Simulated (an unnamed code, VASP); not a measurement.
Ir: VASP beside the unnamed code

INCAR

```
  ALGO = Normal
  EDIFF = 1E-6
  ENCUT = 560
  GGA = CA
  GGA_COMPAT = F
  ISIF = 2
  ISMEAR = 0
  LASPH = T
  LCHARG = F
  LREAL = F
  LWAVE = F
  NBANDS = 14
  NELM = 120
  PREC = Accurate
  SIGMA = 0.15
```

Contents of KPOINTS:

```
k-points
0
Gamma
  24 24 24
```

POSCAR

```
Ir
1.0
    0.0000000000      1.8065068646      2.1678082376
    1.8065068646      0.0000000000      2.1678082376
    1.8065068646      1.8065068646      0.0000000000
Ir
1
Direct
    0.0000000000      0.0000000000      0.0000000000
```

Input for the unnamed code:

```yaml
crystal:
  lattice:
    - [0.0, 1.8065068646, 2.1678082376]
    - [1.8065068646, 0.0, 2.1678082376]
    - [1.8065068646, 1.8065068646, 0.0]
  atoms:
    - { symbol: Ir, position: [0.0, 0.0, 0.0] }
basis:
  ecutwfc: 420
kpoints:
  mp_grid: { grid: [24, 24, 24] }
hamiltonian:
  xc: lda
scf:
  occupations: { method: gaussian, width: 0.15 }
output:
  forces: true
  stress: true
  eigenvalues: true
```

Alike in both runs: task single point; functional LDA; k mesh 24 × 24 × 24; occupations gaussian, width 0.15 eV; no spin polarisation.

```csv
,VASP,unnamed code
version,VASP 6.6.1,unnamed code
potentials or method,"VASP PAW LDA potentials, release 64 (Ir_sv_GW)","scalar-relativistic, plane waves, PAW"
plane-wave cutoff (eV),560,420
valence electrons in the cell,17,17
```

The unnamed code gave:

| Item | Value |
| --- | --- |
| gap on the k mesh at the Fermi level (eV) | none |
| pressure (GPa) | 0.4 |
| traceless stress, the component that is largest in VASP (GPa) | -40.79 |

Problem. What did VASP give for the same quantities?

Solution. gap on the k mesh at the Fermi level (eV): none; pressure (GPa): 0.0; traceless stress, the component that is largest in VASP (GPa): -40.79.

LDA's correlation is that of Perdew and Zunger in VASP and of Perdew and Wang (1992) in the unnamed code. A gap of «none» marks a metal or a gap that the smearing closes.

Neither program's run includes spin-orbit coupling.

Time and hardware:

- unnamed code: 11 s of wall time on 1 thread (processor not recorded), started by `dft run input.yaml --threads 1 --pin off --max-ram 1228MiB --backend cpu --events-out ev --progress --plain --runs-dir out`.

Each run was timed once on a shared host, so it is rough. A time includes anything else that the run computed. The unnamed code was a development build. These times show the scale of the cost.
